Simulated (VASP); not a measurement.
# ZnO in VASP: relaxation of the atoms with PBE

Aim: the relaxation of the atoms of ZnO with PBE.

Everything below comes from runs of VASP 6.6.1. Logs are shortened: lines on timing, memory, paths and dates and some standing lists are left out, and cuts for length are marked.

### Step 1. The cell of the first run

The cell holds a slab with vacuum, 4 atoms: a = 3.279 Å, b = 5.294 Å, c = 16.947 Å, α = 90.00°, β = 90.00°, γ = 90.00°.

### Step 2. Relaxation of the atoms, PBE

The input, INCAR:

```
ALGO = Normal
DIPOL = 0.5 0.5 0.500
EDIFF = 1E-6
EDIFFG = -0.01
ENCUT = 520
GGA = PE
IBRION = 2
IDIPOL = 3
ISIF = 2
ISMEAR = -1
LASPH = True
LCHARG = False
LDIPOL = True
LREAL = False
LWAVE = False
NELM = 60
NSW = 32
PREC = Accurate
SIGMA = 0.02
```

The input, KPOINTS:

```
k-points
0
Gamma
  9 6 1
```

The input, POSCAR:

```
ZnO
1.0
    3.2791047000      0.0000000000      0.0000000000
    0.0000000000      5.2939910131      0.0000000000
    0.0000000000      0.0000000000     16.9466000000
Zn O
2 2
Direct
    0.7500000000      0.0813865661      0.5095939975
    0.2500000000      0.5813875750      0.4904059394
    0.7500000000      0.4186134862      0.4742816960
    0.2500000000      0.9186123728      0.5257183671
```

Potentials or basis: VASP PAW PBE potentials, release 64 (Zn, O).

Command:

```
cat potpaw_PBE.64/Zn/POTCAR potpaw_PBE.64/O/POTCAR > POTCAR
mpirun -np 1 vasp_std > vasp.out
```

OUTCAR:

```text
EDIFF = 1E-6
   EDIFFG = -0.01
   ENCUT = 520
   GGA = PE
   IBRION = 2
   ISIF = 2
   ISMEAR = -1
   LASPH = True
   LREAL = False
   NELM = 60
   NSW = 32
   PREC = Accurate

 ion  position               nearest neighbor table
   1  0.750  0.081  0.510-   4 1.87   4 1.87   3 1.88
   2  0.250  0.581  0.490-   3 1.87   3 1.87   4 1.88
   3  0.750  0.419  0.474-   2 1.87   2 1.87   1 1.88
   4  0.250  0.919  0.526-   1 1.87   1 1.87   2 1.88

  LATTYP: Found a simple orthorhombic cell.
 ALAT       =     3.2791047000
 B/A-ratio  =     1.6144623296
 C/A-ratio  =     5.1680570004

  Lattice vectors:

 A1 = (   3.2791047000,   0.0000000000,   0.0000000000)
 A2 = (   0.0000000000,   5.2939910131,   0.0000000000)
 A3 = (   0.0000000000,   0.0000000000,  16.9466000000)

Analysis of symmetry for initial positions (statically):
=====================================================================
 Subroutine PRICEL returns:
 Original cell was already a primitive cell.

 Routine SETGRP: Setting up the symmetry group for a
 simple orthorhombic supercell.

 Subroutine GETGRP returns: Found  4 space group operations
 (whereof  1 operations were pure point group operations)
 out of a pool of  8 trial point group operations.

The static configuration has the point symmetry C_1 .
 The point group associated with its full space group is C_2v.

Analysis of symmetry for dynamics (positions and initial velocities):
=====================================================================
 Subroutine PRICEL returns:
 Original cell was already a primitive cell.

 Routine SETGRP: Setting up the symmetry group for a
 simple orthorhombic supercell.

 Subroutine GETGRP returns: Found  4 space group operations
 (whereof  1 operations were pure point group operations)
 out of a pool of  8 trial point group operations.

The dynamic configuration has the point symmetry C_1 .
 The point group associated with its full space group is C_2v.

 Subroutine INISYM returns: Found  4 space group operations
 (whereof  1 operations are pure point group operations),
 and found     1 'primitive' translations

----------------------------------------------------------------------------------------

                                     Primitive cell

  volume of cell :     294.1854

  direct lattice vectors                    reciprocal lattice vectors
     3.279104700  0.000000000  0.000000000     0.304961290  0.000000000  0.000000000
     0.000000000  5.293991013  0.000000000     0.000000000  0.188893407  0.000000000
     0.000000000  0.000000000 16.946600000     0.000000000  0.000000000  0.059008887

  length of vectors
     3.279104700  5.293991013 16.946600000     0.304961290  0.188893407  0.059008887

  position of ions in fractional coordinates (direct lattice)
     0.750000000  0.081386566  0.509593997
     0.250000000  0.581387575  0.490405939
     0.750000000  0.418613486  0.474281696
     0.250000000  0.918612373  0.525718367

  ion indices of the primitive-cell ions
   primitive index   ion index
                 1           1
                 2           2
                 3           3
                 4           4

----------------------------------------------------------------------------------------

 KPOINTS: k-points

Automatic generation of k-mesh.
 Grid dimensions read from file:
 generate k-points for:    9    6    1

 Generating k-lattice:

  Cartesian coordinates                     Fractional coordinates (reciprocal lattice)
     0.033884588  0.000000000  0.000000000     0.111111111  0.000000000  0.000000000
     0.000000000  0.031482235  0.000000000     0.000000000  0.166666667  0.000000000
     0.000000000  0.000000000  0.059008887     0.000000000  0.000000000  1.000000000

  Length of vectors
     0.033884588  0.031482235  0.059008887

  Shift w.r.t. Gamma in fractional coordinates (k-lattice)
     0.000000000  0.000000000  0.000000000

 Subroutine IBZKPT returns following result:
 ===========================================

 Found     20 irreducible k-points:

 Following reciprocal coordinates:
            Coordinates               Weight
  0.000000  0.000000  0.000000      1.000000
  0.111111  0.000000  0.000000      2.000000
  0.222222  0.000000  0.000000      2.000000
  0.333333  0.000000  0.000000      2.000000
  0.444444  0.000000  0.000000      2.000000
  0.000000  0.166667  0.000000      2.000000
[... 12 lines left out ...]
  0.333333  0.500000  0.000000      2.000000
  0.444444  0.500000  0.000000      2.000000
   k-points           NKPTS =     20   k-points in BZ     NKDIM =     20   number of bands    NBANDS=     22
   number of dos      NEDOS =    301   number of ions     NIONS =      4
   total plane-waves  NPLWV = 120960
   dimension x,y,z NGX =    24 NGY =   40 NGZ =  126
   dimension x,y,z NGXF=    48 NGYF=   80 NGZF=  252
   ions per type =               2   2
   NGX,Y,Z   is equivalent  to a cutoff of  12.17, 12.56, 12.36 a.u.
   NGXF,Y,Z  is equivalent  to a cutoff of  24.34, 25.12, 24.72 a.u.
 SYSTEM =  unknown system
   PREC   = accura    normal or accurate (medium, high low for compatibility)
   ISTART =      0    job   : 0-new  1-cont  2-samecut
   ICHARG =      2    charge: 1-file 2-atom 10-const
   ISPIN  =      1    spin polarized calculation?
   LNONCOLLINEAR =      F non collinear calculations
   LSORBIT =      F    spin-orbit coupling
   LASPH  =      T    aspherical Exc in radial PAW
   ENCUT  =  520.0 eV  38.22 Ry    6.18 a.u.   6.10  9.84 31.51*2*pi/ulx,y,z
   NELM   =     60;   NELMIN=  2; NELMDL= -5     # of ELM steps
   EDIFF  = 0.1E-05   stopping-criterion for ELM
   LREAL  =      F    real-space projection
   EDIFFG = -.1E-01   stopping-criterion for IOM
   NSW    =     32    number of steps for IOM
   IBRION =      2    ionic relax: 0-MD 1-quasi-New 2-CG
   NFREE  =      1    steps in history (QN), initial steepest desc. (CG)
   ISIF   =      2    stress and relaxation
   ISYM   =      2    0-nonsym 1-usesym 2-fastsym
   POTIM  = 0.5000    time-step for ionic-motion
   TEBEG  =    0.0;   TEEND  =   0.0 temperature during run
   PSTRESS=    0.0 pullay stress
   NELECT =      36.0000    total number of electrons
   NUPDOWN=      -1.0000    fix difference up-down
   EMIN   =  10.00;   EMAX   =-10.00  energy-range for DOS
   EFERMI =   0.00;   METHOD = LEGACY
   ISMEAR =    -1;   SIGMA  =   0.02  broadening in eV -4-tet -1-fermi 0-gaus
   EFERMI_NEDOS =   21; number of points for ismear=-14 and -15
   IALGO  =     38    algorithm
   IMIX   =      4    mixing-type and parameters
     AMIX     =   0.40;   BMIX     =  1.00
     AMIX_MAG =   1.60;   BMIX_MAG =  1.00
  volume/ion in A,a.u.               =      73.55       496.32
  Fermi-wavevector in a.u.,A,eV,Ry     =   0.812772  1.535916  8.987982  0.660598
  Thomas-Fermi vector in A             =   1.922375
   LORBIT       =      0    0 simple, 1 ext, 2 COOP (PROOUT), +10 PAW based schemes
   GGA     = PE    functional components
   LHFCALC =     F    Hartree Fock is set to
   AEXX    =    0.0000 exact exchange contribution
   IVDW    =     0    specifies the selected vdW correction
   LEPSILON=     F    determine dielectric tensor
   LRPA    =     F    only Hartree local field effects (RPA)
 conjugate gradient relaxation of ions
 non-spin polarized calculation
  energy-cutoff  :      520.00
  volume of cell :      294.19
 maximum number of plane-waves:      7970
   NGX = 13   NGY = 19   NGZ = 63

 dipolmoment           0.000000      0.000000      0.000000 electrons x Angstroem

--------------------------------------- Ionic step        1  -------------------------------------------

 number of electron      35.9999976 magnetization

 Free energy of the ion-electron system (eV)
  ---------------------------------------------------
  ext. energy  EPLUGINS =         0.00000000
  ---------------------------------------------------
  free energy    TOTEN  =       -16.80630672 eV

  energy without entropy =      -16.80630672  energy(sigma->0) =      -16.80630672

------------------------ aborting loop because EDIFF is reached ----------------------------------------

  FORCE on cell =-STRESS in cart. coord.  units (eV):
  Direction    XX          YY          ZZ          XY          YZ          ZX
  --------------------------------------------------------------------------------------
  -------------------------------------------------------------------------------------
  Total        2.4279001      2.9404447      0.0092174      0.0000000      0.0000000      0.0000000
  in kB       13.2227059     16.0140999      0.0501995      0.0000000      0.0000000      0.0000000
  external PRESSURE =       9.7623351 kB  Pullay stress =       0.0000000 kB
[... 95 lines left out ...]
  FREE ENERGIE OF THE ION-ELECTRON SYSTEM (eV)
  ---------------------------------------------------
  free  energy   TOTEN  =       -16.8072240516 eV

  energy  without entropy=      -16.8072240515  energy(sigma->0) =      -16.80722405

[... ionic steps 4 to 12 ...]

--------------------------------------- Ionic step       13  -------------------------------------------

 number of electron      35.9999961 magnetization

------------------------ aborting loop because EDIFF is reached ----------------------------------------
[... 71 lines left out ...]
--------------------------------------- Ionic step       15  -------------------------------------------

 number of electron      35.9999962 magnetization

 dipolmoment           0.000000      0.000000     -0.000002 electrons x Angstroem

 Free energy of the ion-electron system (eV)
  ---------------------------------------------------
  ext. energy  EPLUGINS =         0.00000000
  ---------------------------------------------------
  free energy    TOTEN  =       -16.80798890 eV

  energy without entropy =      -16.80798890  energy(sigma->0) =      -16.80798890

 E-fermi :  -3.9402     XC(G=0):  -2.4980

 val. band max:       -4.3701055895   @ k =   0.0000   0.0000   0.0000
 cond. band min:      -2.6008830390   @ k =   0.0000   0.0000   0.0000
 fundamental gap:      1.7692225505
 Fermi energy:        -3.9402277709

 k-point     1 :       0.0000    0.0000    0.0000
  band No.  band energies     occupation
      1     -21.9942      2.00000
      2     -21.4646      2.00000
      3     -10.6335      2.00000
      4     -10.4419      2.00000
      5     -10.2901      2.00000
      6      -9.7194      2.00000
[... 489 lines left out ...]
     21       2.2611      0.00000
     22       2.2611      0.00000

------------------------ aborting loop because EDIFF is reached ----------------------------------------

 vacuum level on the upper side and lower side of the slab       (xc-potential included)        -0.032        -0.032

  FORCE on cell =-STRESS in cart. coord.  units (eV):
  Direction    XX          YY          ZZ          XY          YZ          ZX
  --------------------------------------------------------------------------------------
  -------------------------------------------------------------------------------------
  Total        2.0157721      2.4752281     -0.0261758      0.0000000      0.0000000      0.0000000
  in kB       10.9781953     13.4804614     -0.1425571      0.0000000      0.0000000      0.0000000
  external PRESSURE =       8.1053665 kB  Pullay stress =       0.0000000 kB
[... 19 lines left out ...]
  FREE ENERGIE OF THE ION-ELECTRON SYSTEM (eV)
  ---------------------------------------------------
  free  energy   TOTEN  =       -16.8079888981 eV

  energy  without entropy=      -16.8079888981  energy(sigma->0) =      -16.80798890

 reached required accuracy - stopping structural energy minimisation

 vacuum level on the upper side and lower side of the slab         1.058         1.058
```

Run time: 12 min. Hardware: 1 thread of Oxide Virtual Turin-like, shared host; peak memory 0.39 GiB.

What came out:

```
Free energy                  : -16.8080 eV
Energy gained by relaxing    : 0.4 meV/atom
Ionic steps                  : 15
Largest force after relaxing : 0.006 eV/Å
Band gap on the k mesh       : 1.77 eV
```

Forces in eV/Å, atoms in the order of the input:
```
Zn   0.000 -0.001  0.006
Zn   0.000 -0.001 -0.006
O    0.000  0.001 -0.003
O    0.000  0.001  0.003
```

The path:
```tsv
step	energy change (eV)	largest force (eV/Å)	pressure (GPa)
1	0.0000	0.0553	0.98
2	-0.0003	0.0477	0.95
3	-0.0009	0.0389	0.91
4	-0.0013	0.0623	0.81
5	-0.0014	0.0456	0.79
6	-0.0015	0.0317	0.78
7	-0.0015	0.0160	0.76
8	-0.0016	0.0194	0.77
9	-0.0016	0.0179	0.77
10	-0.0016	0.0161	0.77
11	-0.0016	0.0118	0.79
12	-0.0017	0.0203	0.81
13	-0.0017	0.0138	0.79
14	-0.0017	0.0160	0.80
15	-0.0017	0.0063	0.81
```

Final structure:
```
Zn O
1.0
     3.27910    0.00000    0.00000
     0.00000    5.29399    0.00000
     0.00000    0.00000   16.94660
Zn O
2 2
Direct
  0.75000 0.08201 0.51003
  0.25000 0.58201 0.48997
  0.75000 0.41800 0.47274
  0.25000 0.91799 0.52726
```
